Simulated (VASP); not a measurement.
# Mo (Im-3m) in VASP: notebook

Runs on Mo. Level: PBE. Tasks: electric field gradients.

Everything below comes from runs of VASP 6.6.1. Logs are shortened: lines on timing, memory, paths and dates and some standing lists are left out, and cuts for length are marked.

### Step 1. The cell of the first run

The structure is cubic, space group Im-3m (No. 229). The conventional cell has a = 3.117 Å, b = 3.117 Å, c = 3.117 Å, α = 90.00°, β = 90.00°, γ = 90.00°. Within 3.6 Å of Mo (site symmetry m-3m) lie 14 Mo at 2.70 to 3.12 Å.

### Step 2. Electric field gradients, PBE (volume scaled by 0.96)

INCAR

```
SYSTEM = Mo
PREC = Accurate ; ENCUT = 520
EDIFF = 1E-8 ; ISMEAR = -1
SIGMA = 0.03 ; LREAL = .False.
LASPH = .True. ; NELM = 60
ALGO = Normal ; ISIF = 2
LWAVE = .False. ; LCHARG = .False.
GGA = PE ; LEFG = .True.
NBANDS = 13
```

KPOINTS

```
regular mesh
0
Gamma
  16 16 16
  0 0 0
```

POSCAR

```
Mo
1.0
   -1.5586628247      1.5586628247      1.5586628247
    1.5586628247     -1.5586628247      1.5586628247
    1.5586628247      1.5586628247     -1.5586628247
Mo
1
Direct
    0.0000000000      0.0000000000      0.0000000000
```

Potentials or basis: VASP PAW PBE potentials, release 64 (Mo_sv).

Command:

```sh
$ cat potpaw_PBE.64/Mo_sv/POTCAR > POTCAR
$ mpirun -np 1 vasp_std > vasp.out
```

OUTCAR:

```text
SYSTEM = Mo
   PREC = Accurate
   ENCUT = 520
   EDIFF = 1E-8
   ISMEAR = -1
   LREAL = .False.
   LASPH = .True.
   NELM = 60
   ISIF = 2
   GGA = PE

 ion  position               nearest neighbor table
   1  0.000  0.000  0.000-

  LATTYP: Found a body centered cubic cell.
 ALAT       =     3.1173256494

  Lattice vectors:

 A1 = (  -1.5586628247,   1.5586628247,   1.5586628247)
 A2 = (   1.5586628247,  -1.5586628247,   1.5586628247)
 A3 = (   1.5586628247,   1.5586628247,  -1.5586628247)

Analysis of symmetry for initial positions (statically):
=====================================================================
 Subroutine PRICEL returns:
 Original cell was already a primitive cell.

 Routine SETGRP: Setting up the symmetry group for a
 body centered cubic supercell.

 Subroutine GETGRP returns: Found 48 space group operations
 (whereof 48 operations were pure point group operations)
 out of a pool of 48 trial point group operations.

The static configuration has the point symmetry O_h .

Analysis of symmetry for dynamics (positions and initial velocities):
=====================================================================
 Subroutine PRICEL returns:
 Original cell was already a primitive cell.

 Routine SETGRP: Setting up the symmetry group for a
 body centered cubic supercell.

 Subroutine GETGRP returns: Found 48 space group operations
 (whereof 48 operations were pure point group operations)
 out of a pool of 48 trial point group operations.

The dynamic configuration has the point symmetry O_h .

 Subroutine INISYM returns: Found 48 space group operations
 (whereof 48 operations are pure point group operations),
 and found     1 'primitive' translations

----------------------------------------------------------------------------------------

                                     Primitive cell

  volume of cell :      15.1466

  direct lattice vectors                    reciprocal lattice vectors
    -1.558662825  1.558662825  1.558662825     0.000000000  0.320787788  0.320787788
     1.558662825 -1.558662825  1.558662825     0.320787788  0.000000000  0.320787788
     1.558662825  1.558662825 -1.558662825     0.320787788  0.320787788  0.000000000

  length of vectors
     2.699683204  2.699683204  2.699683204     0.453662441  0.453662441  0.453662441

  position of ions in fractional coordinates (direct lattice)
     0.000000000  0.000000000  0.000000000

  ion indices of the primitive-cell ions
   primitive index   ion index
                 1           1

----------------------------------------------------------------------------------------

 KPOINTS: regular mesh

Automatic generation of k-mesh.
 Grid dimensions read from file:
 generate k-points for:   16   16   16

 Generating k-lattice:

  Cartesian coordinates                     Fractional coordinates (reciprocal lattice)
     0.000000000  0.020049237  0.020049237     0.062500000  0.000000000  0.000000000
     0.020049237  0.000000000  0.020049237     0.000000000  0.062500000  0.000000000
     0.020049237  0.020049237  0.000000000     0.000000000  0.000000000  0.062500000

  Length of vectors
     0.028353903  0.028353903  0.028353903

  Shift w.r.t. Gamma in fractional coordinates (k-lattice)
     0.000000000  0.000000000  0.000000000

 Subroutine IBZKPT returns following result:
 ===========================================

 Found    145 irreducible k-points:

 Following reciprocal coordinates:
            Coordinates               Weight
  0.000000  0.000000  0.000000      1.000000
  0.062500  0.000000  0.000000     12.000000
  0.125000  0.000000  0.000000     12.000000
  0.187500  0.000000  0.000000     12.000000
  0.250000  0.000000  0.000000     12.000000
  0.312500  0.000000  0.000000     12.000000
[... 16 lines left out ...]
  0.187500  0.187500  0.000000     24.000000
  0.250000  0.187500  0.000000     48.000000
 [... further k-points ...]
   k-points           NKPTS =    145   k-points in BZ     NKDIM =    145   number of bands    NBANDS=     13
   number of dos      NEDOS =    301   number of ions     NIONS =      1
   total plane-waves  NPLWV =   8000
   dimension x,y,z NGX =    20 NGY =   20 NGZ =   20
   dimension x,y,z NGXF=    40 NGYF=   40 NGZF=   40
   ions per type =               1
   NGX,Y,Z   is equivalent  to a cutoff of  12.32, 12.32, 12.32 a.u.
   NGXF,Y,Z  is equivalent  to a cutoff of  24.63, 24.63, 24.63 a.u.
 SYSTEM =  Mo
   PREC   = accura    normal or accurate (medium, high low for compatibility)
   ISTART =      0    job   : 0-new  1-cont  2-samecut
   ICHARG =      2    charge: 1-file 2-atom 10-const
   ISPIN  =      1    spin polarized calculation?
   LNONCOLLINEAR =      F non collinear calculations
   LSORBIT =      F    spin-orbit coupling
   LASPH  =      T    aspherical Exc in radial PAW
   ENCUT  =  520.0 eV  38.22 Ry    6.18 a.u.   5.02  5.02  5.02*2*pi/ulx,y,z
   NELM   =     60;   NELMIN=  2; NELMDL= -5     # of ELM steps
   EDIFF  = 0.1E-07   stopping-criterion for ELM
   LREAL  =      F    real-space projection
   EDIFFG = 0.1E-06   stopping-criterion for IOM
   NSW    =      0    number of steps for IOM
   IBRION =     -1    ionic relax: 0-MD 1-quasi-New 2-CG
   NFREE  =      0    steps in history (QN), initial steepest desc. (CG)
   ISIF   =      2    stress and relaxation
   ISYM   =      2    0-nonsym 1-usesym 2-fastsym
   POTIM  = 0.5000    time-step for ionic-motion
   TEBEG  =    0.0;   TEEND  =   0.0 temperature during run
   PSTRESS=    0.0 pullay stress
   NELECT =      14.0000    total number of electrons
   NUPDOWN=      -1.0000    fix difference up-down
   EMIN   =  10.00;   EMAX   =-10.00  energy-range for DOS
   EFERMI =   0.00;   METHOD = LEGACY
   ISMEAR =    -1;   SIGMA  =   0.03  broadening in eV -4-tet -1-fermi 0-gaus
   EFERMI_NEDOS =   21; number of points for ismear=-14 and -15
   IALGO  =     38    algorithm
   IMIX   =      4    mixing-type and parameters
     AMIX     =   0.40;   BMIX     =  1.00
     AMIX_MAG =   1.60;   BMIX_MAG =  1.00
  volume/ion in A,a.u.               =      15.15       102.21
  Fermi-wavevector in a.u.,A,eV,Ry     =   1.594699  3.013544 34.600490  2.543064
  Thomas-Fermi vector in A             =   2.692733
   LORBIT       =      0    0 simple, 1 ext, 2 COOP (PROOUT), +10 PAW based schemes
   GGA     = PE    functional components
[... 5 lines left out ...]
 non-spin polarized calculation
  energy-cutoff  :      520.00
  volume of cell :       15.15
 maximum number of plane-waves:       420
   NGX =  9   NGY =  9   NGZ =  9

 number of electron      13.9999997 magnetization

 Free energy of the ion-electron system (eV)
  ---------------------------------------------------
  ext. energy  EPLUGINS =         0.00000000
  ---------------------------------------------------
  free energy    TOTEN  =       -10.91636301 eV

  energy without entropy =      -10.91526309  energy(sigma->0) =      -10.91581305

 E-fermi :  13.1252     XC(G=0): -13.5680

 val. band max:       13.0921465260   @ k =  -0.1875   0.1875   0.0625
 cond. band min:      13.1564986660   @ k =   0.1875   0.0000   0.0000
 fundamental gap:      0.0643521400
 Fermi energy:        13.1251556143

 k-point     1 :       0.0000    0.0000    0.0000
  band No.  band energies     occupation
      1     -48.1714      2.00000
      2     -21.3615      2.00000
      3     -21.3615      2.00000
      4     -21.3615      2.00000
      5       5.7711      2.00000
      6      11.6864      2.00000
      7      11.6864      2.00000
      8      11.6864      2.00000
      9      14.8303      0.00000
     10      14.8303      0.00000
     11      27.9852      0.00000
     12      27.9852      0.00000
     13      27.9852      0.00000

 k-point     2 :       0.0625    0.0000    0.0000
  band No.  band energies     occupation
      1     -48.1603      2.00000
      2     -21.4249      2.00000
      3     -21.3809      2.00000
      4     -21.3620      2.00000
      5       5.9506      2.00000
      6      11.5835      2.00000
      7      11.6691      2.00000
      8      11.8557      2.00000
      9      14.6767      0.00000
     10      14.8325      0.00000
     11      28.1232      0.00000
[... 339 lines left out ...]
 k-point    24 :       0.2500    0.1875    0.0000
  band No.  band energies     occupation
      1     -47.9062      2.00000
      2     -22.5750      2.00000
      3     -21.8640      2.00000
      4     -21.4961      2.00000
      5       8.8098      2.00000
      6      10.0712      2.00000
      7      11.2785      2.00000
      8      14.2366      0.00000
      9      15.6440      0.00000
     10      17.9501      0.00000
     11      26.6480      0.00000
     12      28.1630      0.00000
     13      31.1505      0.00000

 [... further k-points ...]
[... 5 lines left out ...]
  --------------------------------------------------------------------------------------
  -------------------------------------------------------------------------------------
  Total        1.1540175      1.1540175      1.1540175      0.0000000     -0.0000000      0.0000000
  in kB      122.0693013    122.0693013    122.0693013      0.0000000     -0.0000000      0.0000000
  external PRESSURE =     122.0693013 kB  Pullay stress =       0.0000000 kB

 VOLUME and BASIS-vectors are now :
 -----------------------------------------------------------------------------
  energy-cutoff  :      520.00
  volume of cell :       15.15
      direct lattice vectors                 reciprocal lattice vectors
    -1.558662825  1.558662825  1.558662825     0.000000000  0.320787788  0.320787788
     1.558662825 -1.558662825  1.558662825     0.320787788  0.000000000  0.320787788
     1.558662825  1.558662825 -1.558662825     0.320787788  0.320787788  0.000000000

 POSITION                                       TOTAL-FORCE (eV/Angst)
 -----------------------------------------------------------------------------------
      0.00000      0.00000      0.00000        -0.000000      0.000000     -0.000000
 -----------------------------------------------------------------------------------
    total drift:                                0.000000     -0.000000      0.000000

  FREE ENERGIE OF THE ION-ELECTRON SYSTEM (eV)
  ---------------------------------------------------
  free  energy   TOTEN  =       -10.9163630133 eV

  energy  without entropy=      -10.9152630869  energy(sigma->0) =      -10.91581305

 Electric field gradients (V/A^2)
---------------------------------------------------------------------
 ion       V_xx      V_yy      V_zz      V_xy      V_xz      V_yz
---------------------------------------------------------------------
   1       0.000    -0.000     0.000    -0.001    -0.001    -0.001
---------------------------------------------------------------------

 Electric field gradients after diagonalization (V/A^2)
 (convention: |V_zz| > |V_xx| > |V_yy|)
----------------------------------------------------------------------
 ion       V_xx      V_yy      V_zz     asymmetry (V_yy - V_xx)/ V_zz
----------------------------------------------------------------------
   1       0.001     0.001    -0.002       0.000
----------------------------------------------------------------------

           NMR quadrupolar parameters

 Cq : quadrupolar parameter    Cq=e*Q*V_zz/h
 eta: asymmetry parameters     (V_yy - V_xx)/ V_zz
 Q  : nuclear electric quadrupole moment in mb (millibarn)
----------------------------------------------------------------------
 ion       Cq(MHz)       eta       Q (mb)
----------------------------------------------------------------------
   1      -0.000       0.000       1.000
----------------------------------------------------------------------
```

Run time: 14 s. Hardware: 1 thread of Intel Xeon Platinum 8488C (Sapphire Rapids), shared host; peak memory 0.14 GiB.

What came out:

| Quantity | Value |
| --- | --- |
| Free energy | -10.9164 eV |
| Pressure | 12.2 GPa |
| Band gap on the k mesh | zero (band 7 reaches 17.28 eV, above the bottom of band 8 at 11.69 eV) |

Caveat: without QUAD_EFG the Cq values of the log hold for a quadrupole moment of 1 mb, not for the nuclei.

### Step 3. Electric field gradients, PBE (volume scaled by 0.98)

INCAR

```
PREC = Accurate
ENCUT = 520
EDIFF = 1E-8
ISMEAR = -1
SIGMA = 0.03
LREAL = F
LASPH = T
NELM = 100
ALGO = Normal
ISIF = 2
LWAVE = F
LCHARG = F
GGA = PE
LEFG = T
NBANDS = 13
```

KPOINTS

```
regular mesh
0
Gamma
  16 16 16
```

POSCAR

```
Mo
1.0
   -1.5694125632      1.5694125632      1.5694125632
    1.5694125632     -1.5694125632      1.5694125632
    1.5694125632      1.5694125632     -1.5694125632
Mo
1
Direct
    0.0000000000      0.0000000000      0.0000000000
```

Potentials or basis: VASP PAW PBE potentials, release 64 (Mo_sv).

Command:

```sh
$ cat potpaw_PBE.64/Mo_sv/POTCAR > POTCAR
$ mpirun -np 1 vasp_std > vasp.out
```

OUTCAR:

```text
PREC = Accurate
   ENCUT = 520
   EDIFF = 1E-8
   ISMEAR = -1
   LREAL = F
   LASPH = T
   NELM = 100
   ISIF = 2
   GGA = PE

 ion  position               nearest neighbor table
   1  0.000  0.000  0.000-

  LATTYP: Found a body centered cubic cell.
 ALAT       =     3.1388251264

  Lattice vectors:

 A1 = (  -1.5694125632,   1.5694125632,   1.5694125632)
 A2 = (   1.5694125632,  -1.5694125632,   1.5694125632)
 A3 = (   1.5694125632,   1.5694125632,  -1.5694125632)

Analysis of symmetry for initial positions (statically):
=====================================================================
 Subroutine PRICEL returns:
 Original cell was already a primitive cell.

 Routine SETGRP: Setting up the symmetry group for a
 body centered cubic supercell.
[... 564 lines left out ...]
  in kB       60.5200056     60.5200056     60.5200056      0.0000000     -0.0000000      0.0000000
  external PRESSURE =      60.5200056 kB  Pullay stress =       0.0000000 kB

 VOLUME and BASIS-vectors are now :
 -----------------------------------------------------------------------------
  energy-cutoff  :      520.00
  volume of cell :       15.46
      direct lattice vectors                 reciprocal lattice vectors
    -1.569412563  1.569412563  1.569412563     0.000000000  0.318590543  0.318590543
     1.569412563 -1.569412563  1.569412563     0.318590543  0.000000000  0.318590543
     1.569412563  1.569412563 -1.569412563     0.318590543  0.318590543  0.000000000

 POSITION                                       TOTAL-FORCE (eV/Angst)
 -----------------------------------------------------------------------------------
      0.00000      0.00000      0.00000         0.000000      0.000000     -0.000000
 -----------------------------------------------------------------------------------
    total drift:                                0.000000     -0.000000      0.000000

  FREE ENERGIE OF THE ION-ELECTRON SYSTEM (eV)
  ---------------------------------------------------
  free  energy   TOTEN  =       -10.9343712731 eV

  energy  without entropy=      -10.9332683278  energy(sigma->0) =      -10.93381980

 Electric field gradients (V/A^2)
---------------------------------------------------------------------
 ion       V_xx      V_yy      V_zz      V_xy      V_xz      V_yz
---------------------------------------------------------------------
   1       0.000     0.000    -0.000    -0.001    -0.001    -0.001
---------------------------------------------------------------------

 Electric field gradients after diagonalization (V/A^2)
 (convention: |V_zz| > |V_xx| > |V_yy|)
----------------------------------------------------------------------
 ion       V_xx      V_yy      V_zz     asymmetry (V_yy - V_xx)/ V_zz
----------------------------------------------------------------------
   1       0.001     0.001    -0.001       0.000
----------------------------------------------------------------------

           NMR quadrupolar parameters

 Cq : quadrupolar parameter    Cq=e*Q*V_zz/h
 eta: asymmetry parameters     (V_yy - V_xx)/ V_zz
 Q  : nuclear electric quadrupole moment in mb (millibarn)
----------------------------------------------------------------------
 ion       Cq(MHz)       eta       Q (mb)
----------------------------------------------------------------------
   1      -0.000       0.000       1.000
----------------------------------------------------------------------
```

Run time: 15 s. Hardware: 1 thread of Intel Xeon Platinum 8488C (Sapphire Rapids), shared host; peak memory 0.14 GiB.

What came out:

- Free energy: -10.9344 eV
- Pressure: 6.1 GPa
- Band gap on the k mesh: zero (band 7 reaches 16.82 eV, above the bottom of band 8 at 11.39 eV)

Caveat: without QUAD_EFG the Cq values of the log hold for a quadrupole moment of 1 mb, not for the nuclei.

(Part 1 of 3 ends here.)
